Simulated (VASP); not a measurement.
Set up this calculation in VASP 6.6.1, as the native input.

- Task: single point
- Functional: PBE
- Potentials or basis: VASP PAW PBE potentials, release 64 (Ni)
- Cutoff: 520 eV
- k mesh: 20 × 20 × 20
- Occupations: gaussian, width 0.1 eV
- Spin: collinear spin, ferromagnetic start
- Starting moments: [0.75] μB
- Dipole correction: no
- Further INCAR settings: ALGO = Fast; EDIFF = 1e-06; NBANDS = 15

The structure of Ni lies in POSCAR:

```
Ni
1.0
    0.0000000000      1.7937415287      1.7937415287
    1.7937415287      0.0000000000      1.7937415287
    1.7937415287      1.7937415287      0.0000000000
Ni
1
Direct
    0.0000000000      0.0000000000      0.0000000000
```

The input as run:

INCAR

```
PREC     = Accurate       # precision mode
ENCUT    = 520            # plane-wave cutoff, eV
EDIFF    = 1E-6           # SCF threshold, eV
ISMEAR   = 0              # smearing method
SIGMA    = 0.1            # smearing width, eV
LREAL    = False          # projectors in reciprocal space
LASPH    = True           # aspherical terms in the spheres
NELM     = 150            # most SCF steps
ALGO     = Fast           # electronic algorithm
ISIF     = 2              # what is computed and relaxed
LWAVE    = False          # write WAVECAR
LCHARG   = False          # write CHGCAR
ISPIN    = 2              # spin polarisation
MAGMOM   = 0.75           # initial moments
LORBIT   = 11             # projections on sites
LMAXMIX  = 4              # l up to which the mixer works
GGA      = PE             # functional
NBANDS   = 15             # bands
```

KPOINTS

```
Automatic mesh
0
Gamma
  20 20 20
```

Potentials or basis: VASP PAW PBE potentials, release 64 (Ni).

Command:

```sh
$ cat potpaw_PBE.64/Ni/POTCAR > POTCAR
$ mpirun -np 1 vasp_std > vasp.out
```

It gave:

The pressure is -10.1 GPa, the net moment is 0.64 μB per cell and the site moments are Ni +0.66 μB. The valence electrons inside the program's atomic spheres are Ni 9.21.

Caveat: the cell stands under tension.

Run time: 85 s on 1 thread of AMD EPYC 7R13 Processor (Zen 3), on a shared host, peak memory 0.15 GiB.
